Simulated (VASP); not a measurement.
Set up this calculation in VASP 6.6.1, as the native input.

- Task: single point
- Functional: PBE
- Potentials or basis: VASP PAW PBE potentials, release 64 (Ga_d, As)
- Cutoff: 500 eV
- k mesh: 10 × 10 × 10
- Occupations: gaussian, width 0.02 eV
- Spin: no spin polarisation
- Dipole correction: no
- Further INCAR settings: ALGO = Normal; EDIFF = 1e-06; NBANDS = 16

The structure of GaAs lies in POSCAR:

```
GaAs
1.0
    0.0000000000      2.7604990877      2.9650287926
    2.7604990877      0.0000000000      2.9650287926
    2.7604990877      2.7604990877      0.0000000000
Ga As
1 1
Direct
    0.0000000000      0.0000000000      0.0000000000
    0.2500000000      0.2500000000      0.2500000000
```

This cell differs from its parent crystal: strained cell.

One way to write it, as run:

INCAR

```
SYSTEM = GaAs
PREC     = Accurate       ! precision mode
ENCUT    = 500            ! plane-wave cutoff, eV
EDIFF    = 1E-6           ! SCF threshold, eV
ISMEAR   = 0              ! smearing method
SIGMA    = 0.02           ! smearing width, eV
LREAL    = .False.        ! projectors in reciprocal space
LASPH    = .True.         ! aspherical terms in the spheres
NELM     = 120            ! most SCF steps
ALGO     = Normal         ! electronic algorithm
ISIF     = 2              ! what is computed and relaxed
LWAVE    = .False.        ! write WAVECAR
LCHARG   = .True.         ! write CHGCAR
GGA      = PE             ! functional
LELF     = .True.         ! ELF
LVHAR    = .True.       
NBANDS   = 16             ! bands
GGA_COMPAT= .False.
```

KPOINTS

```
regular mesh
0
Gamma
  10 10 10
  0 0 0
```

Potentials or basis: VASP PAW PBE potentials, release 64 (Ga_d, As).

Launch:

```console
$ cat potpaw_PBE.64/Ga_d/POTCAR potpaw_PBE.64/As/POTCAR > POTCAR
$ mpirun -np 1 vasp_std > vasp.out
```

Results of the run:

| Property | Result |
| --- | --- |
| Pressure | 3.4 GPa |
| Band gap on the k mesh | 0.32 eV |

Caveat: the cell differs from its parent crystal (strained cell); the cell stands under pressure; semilocal functionals underestimate gaps, and a narrow one can read as zero.

It took 70 s on 1 thread of Intel Xeon 8259CL (shared host), peak memory 0.19 GiB.
